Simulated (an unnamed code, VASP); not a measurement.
# CuO: VASP beside the unnamed code

```
Cu O
1.0
     2.04253   -2.05036    0.00000
    -4.08507   -4.10072    0.00000
    -2.04253   -2.05036   -5.09226
Cu O
4 4
Direct
  0.05533 0.76563 0.99333
  0.94467 0.23437 0.00667
  0.49538 0.32935 0.46094
  0.50462 0.67065 0.53906
  0.59917 0.42452 0.69697
  0.40083 0.82548 0.80303
  0.54425 0.62230 0.24483
  0.45575 0.12770 0.25517
```

Alike in both runs: task single point; functional PBEsol; k mesh 12 × 8 × 8; occupations gaussian, width 0.15 eV; no spin polarisation.

```csv
,VASP,unnamed code
version,VASP 6.6.1,unnamed code
potentials or method,"VASP PAW PBE potentials, release 64 (Cu, O)","scalar-relativistic, plane waves, PAW"
plane-wave cutoff (eV),520,420
valence electrons in the cell,68,100
```

```csv
,VASP,unnamed code,unnamed code less VASP
gap on the k mesh at the Fermi level (eV),none,none,-
rms of the force components (eV/Å),13.652,14.076,+0.4245
```

VASP's potentials were made for PBE, not for PBEsol. Atom by atom the forces differ by 0.512 eV/Å (rms over components). A gap of «none» marks a metal or a gap that the smearing closes. With one functional, cell and mesh, what is left measures potentials, basis and numerics. VASP's potentials hold 68 valence electrons a cell and the unnamed code's 100, so a difference there can come from the potentials and not from the codes.

How long it took:

- unnamed code: 71 s of wall time on 2 threads of an Intel Xeon Platinum 8488C (Sapphire Rapids), started by `dft run input.yaml --threads 2 --pin off --max-ram 5120MiB --backend cpu --events-out ev --progress --plain --runs-dir out`.

Each run was timed once on a host shared with other jobs, which can slow it. A run may also have computed things that aren't shown. The unnamed code was a development build. These times show the scale of the cost.
